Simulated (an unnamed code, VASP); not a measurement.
Two plane-wave programs on Cu

```
Cu
1.0
     0.00000    0.00000   -2.75911
     0.00000   -2.95106    0.00000
    -2.95106    0.00000    0.00000
Cu
2
Direct
  0.40049 0.45937 0.67615
  0.09951 0.04063 0.82385
```

Change from the starting cell: atom 2 moved 1.20 Å.

Alike in both runs: task single point; functional PBE; k mesh 12 × 12 × 12; occupations gaussian, width 0.15 eV; no spin polarisation.

```csv
,VASP,unnamed code
version,VASP 6.6.1,unnamed code
potentials or method,"VASP PAW PBE potentials, release 64 (Cu_sv_GW)","scalar-relativistic, plane waves, PAW"
plane-wave cutoff (eV),820,420
valence electrons in the cell,38,38
```

VASP gave:

- gap on the k mesh at the Fermi level (eV): none
- rms of the force components (eV/Å): 18.243

Question: What did the unnamed code give for the same quantities?

Answer: gap on the k mesh at the Fermi level (eV): none; rms of the force components (eV/Å): 16.601.

Atom by atom the forces differ by 1.664 eV/Å (rms over components). A gap of «none» marks a metal or a gap that the smearing closes.

Cost of the runs:

|  | VASP | unnamed code |
| --- | --- | --- |
| wall time | not given | 27 s |
| run on | 1 core | 1 thread |
| processor | AMD EPYC 7R43 (Zen 3) | Arm Neoverse V2 |
| launch command | `mpirun -np 1 vasp_std > vasp.out` | `dft run input.yaml --threads 1 --pin off --max-ram 2560MiB --backend cpu --events-out ev --progress --plain --runs-dir out` |

Each run was timed once on a shared host, so it is rough. A time includes anything else that the run computed. The unnamed code was a development build.
